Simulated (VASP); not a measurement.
A run of VASP 6.6.1 is set up as follows.

Contents of INCAR:

```
PREC = Accurate
ENCUT = 500
EDIFF = 1E-6
ISMEAR = -1
SIGMA = 0.02
LREAL = False
LASPH = True
NELM = 120
ALGO = Normal
ISIF = 2
LWAVE = False
LCHARG = False
GGA = PE
NBANDS = 16
GGA_COMPAT = False
```

KPOINTS

```
Automatic mesh
0
Gamma
  2 2 2
```

POSCAR

```
InAs
1.0
    0.0000000000      3.0545915928      3.0545915928
    3.0545915928      0.0000000000      3.0545915928
    3.0545915928      3.0545915928      0.0000000000
In As
1 1
Direct
    0.0000000000      0.0000000000      0.0000000000
    0.2500000000      0.2500000000      0.2500000000
```

Potentials or basis: VASP PAW PBE potentials, release 64 (In_d, As).

The run is started by

```bash
$ cat potpaw_PBE.64/In_d/POTCAR potpaw_PBE.64/As/POTCAR > POTCAR
$ mpirun -np 1 vasp_std > vasp.out
```

(1) Estimate the band gap on the k mesh.

(2) What does it give for the pressure?

## Answers

(1) zero (filled and empty bands touch).

(2) 9.3 GPa.

Caveat: the k points lie up to 0.89 Å⁻¹ apart, too coarse for converged energies, forces and pressures; semilocal functionals underestimate gaps, and a narrow one can read as zero; spin-orbit coupling is left out, which moves the levels of the heavy elements.

Cost: the PBE single point behind this (2 atoms in its input) took 6.6 s of wall time on one MPI rank of Intel Xeon (Emerald Rapids). The host was shared with other jobs.
